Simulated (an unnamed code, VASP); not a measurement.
## Two plane-wave programs on Fe2PbO

```
Fe Pb O
1.0
     3.75401    0.00000    0.00000
     0.00000    3.75401    0.00000
     0.00000    0.00000    4.53787
Fe Pb O
2 1 1
Direct
  0.00000 0.50000 0.00048
  0.50000 0.00000 0.99952
  0.50000 0.50000 0.50000
  0.00000 0.00000 0.00000
```

Change from the starting cell: species swapped into the ZnSnSb2 type (P-4m2, No. 115).

Alike in both runs: functional PBE; k mesh 5 × 5 × 4; occupations gaussian, width 0.2 eV; collinear spin.

The unnamed code relaxed the structure, and its values are those at the end. VASP's run is a single point on that final structure, the one shown.

|  | VASP | unnamed code |
| --- | --- | --- |
| version | VASP 6.6.1 | unnamed code |
| potentials or method | VASP PAW PBE potentials, release 64 (Fe, Pb_d, O) | scalar-relativistic, plane waves, PAW |
| plane-wave cutoff (eV) | 520 | 420 |
| valence electrons in the cell | 36 | 52 |

```tsv
	VASP	unnamed code	unnamed code less VASP
gap on the k mesh at the Fermi level (eV)	none	none	-
pressure (GPa)	1.0	0.5	-0.51
rms of the force components (eV/Å)	0.003	0.003	+0.0001
net moment per atom (μB)	1.20	1.20	0.000
size of the moment on the site where the two differ most (μB)	2.39	2.16	-0.230
```

Site moments also hang on the region over which each program counts them. A gap of «none» marks a metal or a gap that the smearing closes. VASP's potentials hold 36 valence electrons a cell and the unnamed code's 52, so a difference there can come from the potentials and not from the codes.

Neither program's run includes spin-orbit coupling.

Run times:

- unnamed code: 64 s of wall time on 1 thread of an AMD EPYC 9R45 (Zen 5), started by `dft run input.yaml --threads 1 --pin off --max-ram 2560MiB --backend cpu --events-out ev --progress --plain --runs-dir out`.

Each time is that of a single run on a shared host, so it is rough. The unnamed code's time covers its whole relaxation, of 11 steps. The unnamed code was a development build.
